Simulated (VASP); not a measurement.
# InOs (R3m) in VASP: further runs

InOs is run at these levels: PBE; tasks: single point, relaxation of cell and atoms.

All numbers are computed with VASP 6.6.1; they aren't measurements. Logs are shortened: lines on timing, memory, paths and dates and some standing lists are left out, and cuts for length are marked.

### Step 1. The cell of the first run

Symmetry: R3m, No. 160, trigonal system. Conventional cell: a = 3.691 Å, b = 3.691 Å, c = 10.124 Å, α = 90.00°, β = 90.00°, γ = 120.00°. Within 3.3 Å of In (site symmetry 3m) lie 6 Os at 2.48 to 3.00 Å. Os (site symmetry 3m) has 6 In at 2.48 to 3.00 Å within 3.3 Å.

The cell was generated, and may not be a known phase.

### Step 2. Single point, PBE

Contents of INCAR:

```
ALGO = Normal
EDIFF = 1E-7
ENCUT = 520
GGA = PE
ISIF = 2
ISMEAR = 0
LASPH = True
LCHARG = False
LREAL = False
LWAVE = False
NBANDS = 18
NELM = 80
PREC = Accurate
SIGMA = 0.1
```

Contents of KPOINTS:

```
k-points
0
Gamma
  6 6 6
```

Contents of POSCAR:

```
InOs
1.0
    1.8457124200      1.0656225600      3.3746821700
   -1.8457124200      1.0656225600      3.3746821700
    0.0000000000     -2.1312451200      3.3746821700
In Os
1 1
Direct
    0.7709015900      0.7709015900      0.7709015900
    0.2291004100      0.2291004100      0.2291004100
```

Potentials or basis: VASP PAW PBE potentials, release 64 (In_d, Os).

Launch:

```console
$ cat potpaw_PBE.64/In_d/POTCAR potpaw_PBE.64/Os/POTCAR > POTCAR
$ mpirun -np 1 vasp_std > vasp.out
```

OUTCAR:

```text
EDIFF = 1E-7
   ENCUT = 520
   GGA = PE
   ISIF = 2
   ISMEAR = 0
   LASPH = True
   LREAL = False
   NELM = 80
   PREC = Accurate

 ion  position               nearest neighbor table
   1  0.771  0.771  0.771-   2 2.48   2 2.48   2 2.48   2 3.00   2 3.00   2 3.00
   2  0.229  0.229  0.229-   1 2.48   1 2.48   1 2.48   1 3.00   1 3.00   1 3.00

  LATTYP: Found a trigonal (rhomboedric) cell.
 ALAT       =     3.9913262866
 COS(alpha) =     0.5723154121

  Lattice vectors:

 A1 = (   1.8457124200,   1.0656225600,   3.3746821700)
 A2 = (  -1.8457124200,   1.0656225600,   3.3746821700)
 A3 = (   0.0000000000,  -2.1312451200,   3.3746821700)

Analysis of symmetry for initial positions (statically):
=====================================================================
 Subroutine PRICEL returns:
 Original cell was already a primitive cell.

 Routine SETGRP: Setting up the symmetry group for a
 trigonal (rhombohedral) supercell.

 Subroutine GETGRP returns: Found  6 space group operations
 (whereof  6 operations were pure point group operations)
 out of a pool of 12 trial point group operations.

The static configuration has the point symmetry C_3v.

Analysis of symmetry for dynamics (positions and initial velocities):
=====================================================================
 Subroutine PRICEL returns:
 Original cell was already a primitive cell.

 Routine SETGRP: Setting up the symmetry group for a
 trigonal (rhombohedral) supercell.

 Subroutine GETGRP returns: Found  6 space group operations
 (whereof  6 operations were pure point group operations)
 out of a pool of 12 trial point group operations.

The dynamic configuration has the point symmetry C_3v.

 Subroutine INISYM returns: Found  6 space group operations
 (whereof  6 operations are pure point group operations),
 and found     1 'primitive' translations

----------------------------------------------------------------------------------------

                                     Primitive cell

  volume of cell :      39.8246

  direct lattice vectors                    reciprocal lattice vectors
     1.845712420  1.065622560  3.374682170     0.270898107  0.156403095  0.098774734
    -1.845712420  1.065622560  3.374682170    -0.270898107  0.156403095  0.098774734
     0.000000000 -2.131245120  3.374682170     0.000000000 -0.312806190  0.098774734

  length of vectors
     3.991326287  3.991326287  3.991326285     0.328030731  0.328030731  0.328030731

  position of ions in fractional coordinates (direct lattice)
     0.770901590  0.770901590  0.770901590
     0.229100410  0.229100410  0.229100410

  ion indices of the primitive-cell ions
   primitive index   ion index
                 1           1
                 2           2

----------------------------------------------------------------------------------------

 KPOINTS: k-points

Automatic generation of k-mesh.
 Grid dimensions read from file:
 generate k-points for:    6    6    6

 Generating k-lattice:

  Cartesian coordinates                     Fractional coordinates (reciprocal lattice)
     0.045149684  0.026067183  0.016462456     0.166666667  0.000000000  0.000000000
    -0.045149684  0.026067183  0.016462456     0.000000000  0.166666667  0.000000000
     0.000000000 -0.052134365  0.016462456     0.000000000  0.000000000  0.166666667

  Length of vectors
     0.054671788  0.054671788  0.054671789

  Shift w.r.t. Gamma in fractional coordinates (k-lattice)
     0.000000000  0.000000000  0.000000000

 Subroutine IBZKPT returns following result:
 ===========================================

 Found     32 irreducible k-points:

 Following reciprocal coordinates:
            Coordinates               Weight
  0.000000  0.000000  0.000000      1.000000
  0.166667  0.000000 -0.000000      6.000000
  0.333333  0.000000 -0.000000      6.000000
  0.500000  0.000000 -0.000000      3.000000
  0.166667  0.166667 -0.000000      6.000000
  0.333333  0.166667 -0.000000     12.000000
[... 16 lines left out ...]
  0.500000  0.500000  0.166667      6.000000
 -0.333333  0.500000  0.166667     12.000000
 [... further k-points ...]
   k-points           NKPTS =     32   k-points in BZ     NKDIM =     32   number of bands    NBANDS=     18
   number of dos      NEDOS =    301   number of ions     NIONS =      2
   total plane-waves  NPLWV =  27000
   dimension x,y,z NGX =    30 NGY =   30 NGZ =   30
   dimension x,y,z NGXF=    60 NGYF=   60 NGZF=   60
   ions per type =               1   1
   NGX,Y,Z   is equivalent  to a cutoff of  12.50, 12.50, 12.50 a.u.
   NGXF,Y,Z  is equivalent  to a cutoff of  24.99, 24.99, 24.99 a.u.
 SYSTEM =  unknown system
   PREC   = accura    normal or accurate (medium, high low for compatibility)
   ISTART =      0    job   : 0-new  1-cont  2-samecut
   ICHARG =      2    charge: 1-file 2-atom 10-const
   ISPIN  =      1    spin polarized calculation?
   LNONCOLLINEAR =      F non collinear calculations
   LSORBIT =      F    spin-orbit coupling
   LASPH  =      T    aspherical Exc in radial PAW
   ENCUT  =  520.0 eV  38.22 Ry    6.18 a.u.   7.42  7.42  7.42*2*pi/ulx,y,z
   NELM   =     80;   NELMIN=  2; NELMDL= -5     # of ELM steps
   EDIFF  = 0.1E-06   stopping-criterion for ELM
   LREAL  =      F    real-space projection
   EDIFFG = 0.1E-05   stopping-criterion for IOM
   NSW    =      0    number of steps for IOM
   IBRION =     -1    ionic relax: 0-MD 1-quasi-New 2-CG
   NFREE  =      0    steps in history (QN), initial steepest desc. (CG)
   ISIF   =      2    stress and relaxation
   ISYM   =      2    0-nonsym 1-usesym 2-fastsym
   POTIM  = 0.5000    time-step for ionic-motion
   TEBEG  =    0.0;   TEEND  =   0.0 temperature during run
   PSTRESS=    0.0 pullay stress
   NELECT =      21.0000    total number of electrons
   NUPDOWN=      -1.0000    fix difference up-down
   EMIN   =  10.00;   EMAX   =-10.00  energy-range for DOS
   EFERMI =   0.00;   METHOD = LEGACY
   ISMEAR =     0;   SIGMA  =   0.10  broadening in eV -4-tet -1-fermi 0-gaus
   EFERMI_NEDOS =   21; number of points for ismear=-14 and -15
   IALGO  =     38    algorithm
   IMIX   =      4    mixing-type and parameters
     AMIX     =   0.40;   BMIX     =  1.00
     AMIX_MAG =   1.60;   BMIX_MAG =  1.00
  volume/ion in A,a.u.               =      19.91       134.37
  Fermi-wavevector in a.u.,A,eV,Ry     =   1.322607  2.499364 23.800517  1.749289
  Thomas-Fermi vector in A             =   2.452276
   LORBIT       =      0    0 simple, 1 ext, 2 COOP (PROOUT), +10 PAW based schemes
   GGA     = PE    functional components
   LHFCALC =     F    Hartree Fock is set to
   AEXX    =    0.0000 exact exchange contribution
   IVDW    =     0    specifies the selected vdW correction
   LEPSILON=     F    determine dielectric tensor
   LRPA    =     F    only Hartree local field effects (RPA)
 non-spin polarized calculation
 Gauss-broadening in eV      SIGMA  =   0.10
  energy-cutoff  :      520.00
  volume of cell :       39.82
 maximum number of plane-waves:      1087
 NGX is ok and might be reduce to    30
   NGX = 15   NGY = 15   NGZ = 15

 number of electron      21.0000001 magnetization

 Free energy of the ion-electron system (eV)
  ---------------------------------------------------
  ext. energy  EPLUGINS =         0.00000000
  ---------------------------------------------------
  free energy    TOTEN  =       -10.21488174 eV

  energy without entropy =      -10.19810927  energy(sigma->0) =      -10.20649551

 E-fermi :   7.1854     XC(G=0): -11.6570

 val. band max:        7.1838251831   @ k =  -0.3333   0.1667   0.1667
 cond. band min:       7.2212467206   @ k =  -0.3333   0.3333   0.0000
 fundamental gap:      0.0374215375
 Fermi energy:         7.1853819949

 k-point     1 :       0.0000    0.0000    0.0000
  band No.  band energies     occupation
      1      -6.8862      2.00000
      2      -6.8862      2.00000
      3      -6.7289      2.00000
      4      -6.6968      2.00000
      5      -6.6968      2.00000
      6      -1.9997      2.00000
[... 10 lines left out ...]
     17      20.5351      0.00000
     18      21.1366      0.00000

 k-point     2 :       0.1667    0.0000   -0.0000
  band No.  band energies     occupation
      1      -6.8700      2.00000
      2      -6.8529      2.00000
      3      -6.6995      2.00000
      4      -6.6897      2.00000
      5      -6.6609      2.00000
      6      -1.4610      2.00000
[... 10 lines left out ...]
     17      19.2756      0.00000
     18      19.8531      0.00000

 k-point     3 :       0.3333    0.0000   -0.0000
  band No.  band energies     occupation
      1      -6.8273      2.00000
      2      -6.7861      2.00000
      3      -6.6891      2.00000
      4      -6.6343      2.00000
      5      -6.5866      2.00000
      6       0.0759      2.00000
[... 10 lines left out ...]
     17      18.4445      0.00000
     18      19.2232      0.00000

 k-point     4 :       0.5000    0.0000   -0.0000
  band No.  band energies     occupation
      1      -6.8003      2.00000
      2      -6.7528      2.00000
      3      -6.6864      2.00000
      4      -6.6080      2.00000
      5      -6.5478      2.00000
      6       2.0249      2.00000
[... 10 lines left out ...]
     17      18.2213      0.00000
     18      19.7350      0.00000

 k-point     5 :       0.1667    0.1667   -0.0000
  band No.  band energies     occupation
      1      -6.8661      2.00000
      2      -6.8511      2.00000
      3      -6.7328      2.00000
      4      -6.6641      2.00000
      5      -6.6450      2.00000
      6      -1.3210      2.00000
[... 10 lines left out ...]
     17      19.4958      0.00000
     18      20.7522      0.00000

 k-point     6 :       0.3333    0.1667   -0.0000
  band No.  band energies     occupation
      1      -6.8433      2.00000
      2      -6.8144      2.00000
      3      -6.7120      2.00000
      4      -6.6341      2.00000
      5      -6.5898      2.00000
      6      -0.1790      2.00000
[... 10 lines left out ...]
     17      19.7378      0.00000
     18      20.6145      0.00000

 k-point     7 :       0.5000    0.1667   -0.0000
  band No.  band energies     occupation
      1      -6.8094      2.00000
      2      -6.7846      2.00000
      3      -6.6637      2.00000
      4      -6.6194      2.00000
      5      -6.5618      2.00000
      6       1.6477      2.00000
[... 10 lines left out ...]
     17      19.7567      0.00000
     18      21.9264      0.00000

 k-point     8 :      -0.3333    0.1667    0.0000
  band No.  band energies     occupation
      1      -6.8171      2.00000
      2      -6.7743      2.00000
      3      -6.6711      2.00000
      4      -6.6186      2.00000
      5      -6.5750      2.00000
      6       1.1968      2.00000
[... 10 lines left out ...]
     17      19.3526      0.00000
     18      20.2608      0.00000
[... 229 lines left out ...]
     17      20.5927      0.00000
     18      20.7677      0.00000

 k-point    20 :       0.5000    0.3333    0.1667
  band No.  band energies     occupation
      1      -6.8545      2.00000
      2      -6.7886      2.00000
      3      -6.7017      2.00000
      4      -6.6242      2.00000
      5      -6.5608      2.00000
      6       0.8087      2.00000
[... 10 lines left out ...]
     17      19.5923      0.00000
     18      22.3568      0.00000

 k-point    21 :      -0.3333    0.3333    0.1667
  band No.  band energies     occupation
      1      -6.8596      2.00000
      2      -6.7685      2.00000
      3      -6.6726      2.00000
      4      -6.6294      2.00000
      5      -6.5328      2.00000
      6       1.9581      2.00000
[... 10 lines left out ...]
     17      19.7072      0.00000
     18      21.9123      0.00000

 k-point    22 :      -0.1667    0.3333    0.1667
  band No.  band energies     occupation
      1      -6.8431      2.00000
      2      -6.7928      2.00000
      3      -6.7139      2.00000
      4      -6.5856      2.00000
      5      -6.5618      2.00000
      6       1.1378      2.00000
[... 10 lines left out ...]
     17      19.3476      0.00000
     18      21.4827      0.00000

 k-point    23 :       0.5000    0.5000    0.1667
  band No.  band energies     occupation
      1      -6.8790      2.00000
      2      -6.7968      2.00000
      3      -6.7630      2.00000
      4      -6.5610      2.00000
      5      -6.5414      2.00000
      6       1.1755      2.00000
[... 10 lines left out ...]
     17      22.6880      0.00000
     18      22.9076      0.00000

 k-point    24 :      -0.3333    0.5000    0.1667
  band No.  band energies     occupation
      1      -6.8873      2.00000
      2      -6.7873      2.00000
      3      -6.7208      2.00000
      4      -6.5879      2.00000
      5      -6.5184      2.00000
      6       1.6863      2.00000
[... 10 lines left out ...]
     17      20.4812      0.00000
     18      22.4830      0.00000

 [... further k-points ...]

------------------------ aborting loop because EDIFF is reached ----------------------------------------

  FORCE on cell =-STRESS in cart. coord.  units (eV):
  Direction    XX          YY          ZZ          XY          YZ          ZX
  --------------------------------------------------------------------------------------
  -------------------------------------------------------------------------------------
  Total        3.0869643      3.0869643      3.2615564      0.0000000      0.0000000     -0.0000000
  in kB      124.1911436    124.1911430    131.2151277      0.0000000      0.0000000     -0.0000000
  external PRESSURE =     126.5324714 kB  Pullay stress =       0.0000000 kB

 VOLUME and BASIS-vectors are now :
 -----------------------------------------------------------------------------
  energy-cutoff  :      520.00
  volume of cell :       39.82
      direct lattice vectors                 reciprocal lattice vectors
     1.845712420  1.065622560  3.374682170     0.270898107  0.156403095  0.098774734
    -1.845712420  1.065622560  3.374682170    -0.270898107  0.156403095  0.098774734
     0.000000000 -2.131245120  3.374682170     0.000000000 -0.312806190  0.098774734

 POSITION                                       TOTAL-FORCE (eV/Angst)
 -----------------------------------------------------------------------------------
      0.00000      0.00000      7.80464         0.000000      0.000000     -4.437517
      0.00000      0.00000      2.31942         0.000000     -0.000000      4.437517
 -----------------------------------------------------------------------------------
    total drift:                               -0.000000     -0.000000     -0.000183

  FREE ENERGIE OF THE ION-ELECTRON SYSTEM (eV)
  ---------------------------------------------------
  free  energy   TOTEN  =       -10.2148817359 eV

  energy  without entropy=      -10.1981092742  energy(sigma->0) =      -10.20649551
```

Wall time 12 s (1 thread of Intel Xeon 6975P-C (Granite Rapids), shared host); peak memory 0.18 GiB.

What came out:

```yaml
Free_energy: -10.2149 eV
Pressure: 12.7 GPa
Largest_force: 4.438 eV/Å
Band_gap_on_the_k_mesh: zero (an odd number of electrons rules out a gap without spin polarisation)
```

Forces in eV/Å, atoms in the order of the input:
```
In   0.000  0.000 -4.438
Os   0.000  0.000  4.438
```

Caveat: the cell stands under pressure; spin-orbit coupling is left out, which moves the levels of the heavy elements; forces of over 1 eV/Å act on the atoms, so gaps and moduli don't describe the material at rest.

### Step 3. Relaxation of cell and atoms, PBE

Contents of INCAR:

```
  ALGO = Normal
  EDIFF = 1E-6
  EDIFFG = -0.04
  ENCUT = 600
  GGA = PE
  IBRION = 2
  ISIF = 3
  ISMEAR = 0
  LASPH = True
  LCHARG = False
  LREAL = False
  LWAVE = False
  NELM = 80
  NSW = 90
  PREC = Accurate
  SIGMA = 0.1
```

KPOINTS is that of step 2.

POSCAR is that of step 2.

Potentials or basis: VASP PAW PBE potentials, release 64 (In_d, Os).

Launch:

```console
$ cat potpaw_PBE.64/In_d/POTCAR potpaw_PBE.64/Os/POTCAR > POTCAR
$ mpirun -np 1 vasp_std > vasp.out
```

Wall time 1.9 min (1 thread of Intel Xeon 6975P-C (Granite Rapids), shared host); peak memory 0.2 GiB.

The run converged. Its results:

| Item | Value |
| --- | --- |
| Free energy | -12.4960 eV |
| Relaxed volume | 17.37 Å³/atom |
| Relaxed cell | a = 4.775 Å, b = 4.775 Å, c = 4.775 Å, α = 36.65°, β = 36.65°, γ = 36.65° |
| Space group after relaxing (to 0.1 Å) | R-3m (No. 166) |
| Pressure after relaxing | 0.1 GPa |
| Largest force after relaxing | 0.014 eV/Å |
| Band gap on the k mesh | zero (an odd number of electrons rules out a gap without spin polarisation) |

Forces on the atoms (eV/Å):
```
In   0.000  0.000  0.014
Os   0.000  0.000 -0.014
```

Stress tensor (GPa, compression positive):
```
-0.06  0.00  0.00
 0.00 -0.06  0.00
 0.00  0.00  0.26
```

Final structure:
```
CELL_PARAMETERS angstrom
1.50143 0.86685 4.44904
-1.50143 0.86685 4.44904
0.00000 -1.73370 4.44904
ATOMIC_POSITIONS crystal
In 0.74995 0.74995 0.74995
Os 0.25005 0.25005 0.25005
```

Levels at points of the mesh, in eV from the Fermi level:
| k point | band 8 | band 9 | band 10 | band 11 | band 12 | band 13 |
| --- | --- | --- | --- | --- | --- | --- |
| (0.00, 0.00, 0.00) | -1.87 | -1.73 | -1.73 | 0.15 | 0.15 | 3.90 |
| (0.50, 0.00, 0.00) | -3.75 | -3.03 | -1.10 | 1.47 | 2.69 | 3.48 |
| (0.50, 0.50, 0.00) | -3.49 | -1.29 | -0.38 | -0.30 | 1.49 | 2.99 |
| (0.50, 0.50, 0.50) | -2.83 | -1.88 | -1.88 | -0.06 | -0.06 | 9.93 |

Caveat: a cell axis changed by over 15 % at a fixed basis, so the end point is rough; spin-orbit coupling is left out, which moves the levels of the heavy elements.

The gap in the log of VASP goes by the Fermi energy; the results here count the filled bands.